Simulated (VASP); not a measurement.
# SrLiH3: single point with PBE

Crystal: SrLiH3.

```
Li Sr H
1.0
     4.63079    0.00000    0.00000
     0.00000    4.63079    0.00000
     0.00000    0.00000    4.63079
Li Sr H
1 1 3
Direct
  0.00000 0.00000 0.00000
  0.50000 0.50000 0.50000
  0.00000 0.51000 0.50000
  0.50000 0.00000 0.50000
  0.50000 0.50000 0.00000
```

```json
{
  "Program": "VASP 6.6.1",
  "Task": "single point",
  "Functional": "PBE",
  "Potentials or basis": "VASP PAW PBE potentials, release 64 (Li_sv, Sr_sv, H)",
  "Cutoff": "750 eV",
  "k mesh": "3 × 3 × 3",
  "Occupations": "gaussian, width 0.01 eV",
  "Spin": "no spin polarisation",
  "Dipole correction": "no",
  "Further INCAR settings": "ALGO = Normal; EDIFF = 1e-06; NBANDS = 16"
}
```

```json
{
  "Pressure": "0.2 GPa",
  "Largest force": "0.035 eV/Å",
  "Band gap on the k mesh": "2.81 eV (least direct gap 2.97 eV)"
}
```

Forces on the atoms (eV/Å):
```
Li   0.000 -0.035  0.000
Sr   0.000  0.014  0.000
H    0.000  0.019  0.000
H    0.000  0.010  0.000
H    0.000 -0.008  0.000
```

Levels at points of the mesh, in eV from the valence-band top:
```tsv
k point	band 4	band 5	band 6	band 7	band 8	band 9	band 10	band 11	band 12	band 13
(0.00, 0.00, 0.00)	-14.59	-14.59	-2.78	-0.62	-0.62	5.45	5.51	5.51	5.54	7.30
```

Run time: 22 s on 1 thread of Intel Xeon 8481C, with other jobs on the host, peak memory 0.25 GiB.

Caveat: the k points lie up to 0.45 Å⁻¹ apart. A k mesh can miss the band edges.
